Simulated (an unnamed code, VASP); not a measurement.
**SiSbSe: VASP beside the unnamed code**

```
Si Sb Se
1.0
     3.35138   -4.36830    0.00000
     3.35138    4.36830    0.00000
     0.00000    0.00000    5.76099
Si Sb Se
2 2 2
Direct
  0.50000 0.50000 0.00000
  0.50000 0.50000 0.50000
  0.29110 0.70890 0.25000
  0.70890 0.29110 0.75000
  0.00000 0.00000 0.00000
  0.00000 0.00000 0.50000
```

Alike in both runs: task relaxation of cell and atoms; functional PBE; k mesh 3 × 3 × 3; occupations gaussian, width 0.2 eV; no spin polarisation.

```csv
,VASP,unnamed code
version,VASP 6.6.1,unnamed code
potentials or method,"VASP PAW PBE potentials, release 64 (Si, Sb, Se)","scalar-relativistic, plane waves, PAW"
plane-wave cutoff (eV),500,420
valence electrons in the cell,30,70
```

The unnamed code gave:

| Quantity | Value |
| --- | --- |
| gap on the k mesh at the Fermi level, each at its own relaxed structure (eV) | none |
| relaxed volume (Å³/atom) | 24.74 |
| relaxed length of the cell vector where the two differ most in proportion (Å) | 4.919 |

**Question.** Which values does VASP return?

**Answer.** gap on the k mesh at the Fermi level, each at its own relaxed structure (eV): none; relaxed volume (Å³/atom): 24.70; relaxed length of the cell vector where the two differ most in proportion (Å): 4.923.

A gap of «none» marks a metal or a gap that the smearing closes. VASP's potentials hold 30 valence electrons a cell and the unnamed code's 70, so a difference there can come from the potentials and not from the codes.

The k mesh is coarse, so the values compare programs but aren't converged. Spin-orbit coupling is off throughout.

Cost of the runs:

- unnamed code: 23 s of wall time on 1 thread of an AMD EPYC 9R45 (Zen 5), started by `dft run input.yaml --threads 1 --pin off --max-ram 2560MiB --backend cpu --events-out ev --progress --plain --runs-dir out`.

Each run was timed once on a shared host, so it is rough. The unnamed code's time covers its whole relaxation, of 13 steps. The unnamed code was a development build.
